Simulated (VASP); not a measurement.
# CaSe3 (P1) in VASP: single point with PBE

Aim: the single point of CaSe3 with PBE.

All numbers are computed with VASP 6.6.1; they aren't measurements. Logs are shortened: lines on timing, memory, paths and dates and some standing lists are left out, and cuts for length are marked.

## (1) The cell of the first run

The typed cell holds 4 atoms: a = 4.577 Å, b = 4.741 Å, c = 4.880 Å, α = 91.55°, β = 86.91°, γ = 92.01°.

## (2) Single point, PBE

INCAR

```
PREC = Accurate
ENCUT = 500
EDIFF = 1E-6
ISMEAR = -1
SIGMA = 0.15
LREAL = False
LASPH = True
NELM = 120
ALGO = Normal
ISIF = 2
LWAVE = False
LCHARG = False
GGA = PE
NBANDS = 22
GGA_COMPAT = False
```

KPOINTS

```
Automatic mesh
0
Gamma
  2 2 2
  0.5 0.5 0.5
```

POSCAR

```
CaSe3
1.0
    4.5749570000     -0.0809340000      0.1267910000
   -0.0809340000      4.7396450000     -0.0640950000
    0.1267910000     -0.0640950000      4.8774430000
Ca Se
1 3
Direct
    0.2776100000      0.8670060000      0.2610700000
    0.2779110000      1.3781890000      0.8206850000
    0.8133520000      0.8834780000      0.8112920000
    0.7881510000      1.3418940000      0.2926870000
```

Potentials or basis: VASP PAW PBE potentials, release 64 (Ca_sv, Se).

On the command line:

```console
$ cat potpaw_PBE.64/Ca_sv/POTCAR potpaw_PBE.64/Se/POTCAR > POTCAR
$ mpirun -np 1 vasp_std > vasp.out
```

OUTCAR:

```text
PREC = Accurate
   ENCUT = 500
   EDIFF = 1E-6
   ISMEAR = -1
   LREAL = False
   LASPH = True
   NELM = 120
   ISIF = 2
   GGA = PE

 ion  position               nearest neighbor table
   1  0.278  0.867  0.261-
   2  0.278  0.378  0.821-
   3  0.813  0.883  0.811-
   4  0.788  0.342  0.293-

  LATTYP: Found a triclinic cell.
 ALAT       =     4.5774291717
 B/A-ratio  =     1.4217771292
 C/A-ratio  =     1.0356838053
 COS(alpha) =     0.0043860981
 COS(beta)  =     0.0351140951
 COS(gamma) =     0.6629404557

  Lattice vectors:

 A1 = (  -4.5749570000,   0.0809340000,  -0.1267910000)
 A2 = (  -4.4481660000,   0.0168390000,   4.7506520000)
 A3 = (  -0.0809340000,   4.7396450000,  -0.0640950000)

Analysis of symmetry for initial positions (statically):
=====================================================================
 Subroutine PRICEL returns:
 Original cell was already a primitive cell.

 Routine SETGRP: Setting up the symmetry group for a
 triclinic supercell.

 Subroutine GETGRP returns: Found  1 space group operations
 (whereof  1 operations were pure point group operations)
 out of a pool of  2 trial point group operations.

The static configuration has the point symmetry C_1 .

Analysis of symmetry for dynamics (positions and initial velocities):
=====================================================================
 Subroutine PRICEL returns:
 Original cell was already a primitive cell.

 Routine SETGRP: Setting up the symmetry group for a
 triclinic supercell.

 Subroutine GETGRP returns: Found  1 space group operations
 (whereof  1 operations were pure point group operations)
 out of a pool of  2 trial point group operations.

The dynamic configuration has the point symmetry C_1 .

 Subroutine INISYM returns: Found  1 space group operations
 (whereof  1 operations are pure point group operations),
 and found     1 'primitive' translations

----------------------------------------------------------------------------------------

                                     Primitive cell

  volume of cell :     105.6353

[... 63 lines left out ...]
   ISTART =      0    job   : 0-new  1-cont  2-samecut
   ICHARG =      2    charge: 1-file 2-atom 10-const
   ISPIN  =      1    spin polarized calculation?
   LNONCOLLINEAR =      F non collinear calculations
   LSORBIT =      F    spin-orbit coupling
   LASPH  =      T    aspherical Exc in radial PAW
   ENCUT  =  500.0 eV  36.75 Ry    6.06 a.u.   8.35  8.64  8.90*2*pi/ulx,y,z
   NELM   =    120;   NELMIN=  2; NELMDL= -5     # of ELM steps
   EDIFF  = 0.1E-05   stopping-criterion for ELM
   LREAL  =      F    real-space projection
   EDIFFG = 0.1E-04   stopping-criterion for IOM
   NSW    =      0    number of steps for IOM
   IBRION =     -1    ionic relax: 0-MD 1-quasi-New 2-CG
   NFREE  =      0    steps in history (QN), initial steepest desc. (CG)
   ISIF   =      2    stress and relaxation
   ISYM   =      2    0-nonsym 1-usesym 2-fastsym
   POTIM  = 0.5000    time-step for ionic-motion
   TEBEG  =    0.0;   TEEND  =   0.0 temperature during run
   PSTRESS=    0.0 pullay stress
   NELECT =      28.0000    total number of electrons
   NUPDOWN=      -1.0000    fix difference up-down
   EMIN   =  10.00;   EMAX   =-10.00  energy-range for DOS
   EFERMI =   0.00;   METHOD = LEGACY
   ISMEAR =    -1;   SIGMA  =   0.15  broadening in eV -4-tet -1-fermi 0-gaus
   EFERMI_NEDOS =   21; number of points for ismear=-14 and -15
   IALGO  =     38    algorithm
   IMIX   =      4    mixing-type and parameters
     AMIX     =   0.40;   BMIX     =  1.00
     AMIX_MAG =   1.60;   BMIX_MAG =  1.00
  volume/ion in A,a.u.               =      26.41       178.22
  Fermi-wavevector in a.u.,A,eV,Ry     =   1.051618  1.987269 15.046680  1.105900
  Thomas-Fermi vector in A             =   2.186668
   LORBIT       =      0    0 simple, 1 ext, 2 COOP (PROOUT), +10 PAW based schemes
   GGA     = PE    functional components
   LHFCALC =     F    Hartree Fock is set to
   AEXX    =    0.0000 exact exchange contribution
   IVDW    =     0    specifies the selected vdW correction
   LEPSILON=     F    determine dielectric tensor
   LRPA    =     F    only Hartree local field effects (RPA)
 non-spin polarized calculation
  energy-cutoff  :      500.00
  volume of cell :      105.64
 maximum number of plane-waves:      2692
 NGX is ok and might be reduce to    36
   NGX = 17   NGY = 17   NGZ = 17

 number of electron      28.0000001 magnetization

 Free energy of the ion-electron system (eV)
  ---------------------------------------------------
  ext. energy  EPLUGINS =         0.00000000
  ---------------------------------------------------
  free energy    TOTEN  =       -14.84583240 eV

  energy without entropy =      -14.64069169  energy(sigma->0) =      -14.74326204

 E-fermi :   3.2682     XC(G=0):  -9.2628

 val. band max:        3.1355386636   @ k =   0.2500  -0.2500   0.2500
 cond. band min:       3.4756285222   @ k =  -0.2500   0.2500   0.2500
 fundamental gap:      0.3400898586
 Fermi energy:         3.2681745686

 k-point     1 :       0.2500    0.2500    0.2500
  band No.  band energies     occupation
      1     -38.1845      2.00000
      2     -19.1846      2.00000
      3     -19.1605      2.00000
      4     -19.1563      2.00000
      5     -10.0204      2.00000
      6      -8.8929      2.00000
[... 89 lines left out ...]
     21       8.0719      0.00000
     22       8.7145      0.00000

------------------------ aborting loop because EDIFF is reached ----------------------------------------

  FORCE on cell =-STRESS in cart. coord.  units (eV):
  Direction    XX          YY          ZZ          XY          YZ          ZX
  --------------------------------------------------------------------------------------
  -------------------------------------------------------------------------------------
  Total       -4.8966009     -3.7676686     -2.2891252     -0.2772983     -0.7626428      1.0275124
  in kB      -74.2670914    -57.1444959    -34.7193229     -4.2058025    -11.5670567     15.5843532
  external PRESSURE =     -55.3769701 kB  Pullay stress =       0.0000000 kB

 VOLUME and BASIS-vectors are now :
 -----------------------------------------------------------------------------
  energy-cutoff  :      500.00
  volume of cell :      105.64
      direct lattice vectors                 reciprocal lattice vectors
     4.574957000 -0.080934000  0.126791000     0.218802338  0.003659993 -0.005639754
    -0.080934000  4.739645000 -0.064095000     0.003659993  0.211084989  0.002678747
     0.126791000 -0.064095000  4.877443000    -0.005639754  0.002678747  0.205207270

 POSITION                                       TOTAL-FORCE (eV/Angst)
 -----------------------------------------------------------------------------------
      1.23298      4.07010      1.25298        -0.091579      0.043267     -0.125417
      1.34488      1.71739      4.01384         0.199371     -0.034240     -0.170131
      3.75241      4.06954      4.00353        -0.118294     -0.217107     -0.064743
      3.61520      1.53791      1.50558         0.010501      0.208081      0.360291
 -----------------------------------------------------------------------------------
    total drift:                               -0.000169      0.000194      0.000162

  FREE ENERGIE OF THE ION-ELECTRON SYSTEM (eV)
  ---------------------------------------------------
  free  energy   TOTEN  =       -14.8458323957 eV

  energy  without entropy=      -14.6406916892  energy(sigma->0) =      -14.74326204
```

It took 15 s on 1 thread of Intel Xeon Platinum 8488C (Sapphire Rapids), shared host; peak memory 0.19 GiB.

What came out:

```
Free energy            : -14.8458 eV
Pressure               : -5.5 GPa
Largest force          : 0.416 eV/Å
Band gap on the k mesh : 0.34 eV (least direct gap 0.67 eV)
```

Forces on the atoms (eV/Å):
```
Ca  -0.092  0.043 -0.125
Se   0.199 -0.034 -0.170
Se  -0.118 -0.217 -0.065
Se   0.011  0.208  0.360
```

Stress tensor (GPa, compression positive):
```
-7.43 -0.42  1.56
-0.42 -5.71 -1.16
 1.56 -1.16 -3.47
```

Levels at points of the mesh, in eV from the valence-band top:
| k point | band 12 | band 13 | band 14 | band 15 | band 16 | band 17 |
| --- | --- | --- | --- | --- | --- | --- |
| (0.25, 0.25, 0.25) | -1.75 | -1.59 | -0.22 | 0.46 | 0.93 | 3.22 |

Caveat: the k points lie up to 0.69 Å⁻¹ apart; a shifted mesh leaves out Γ, where band edges can lie. A k mesh can miss the band edges.
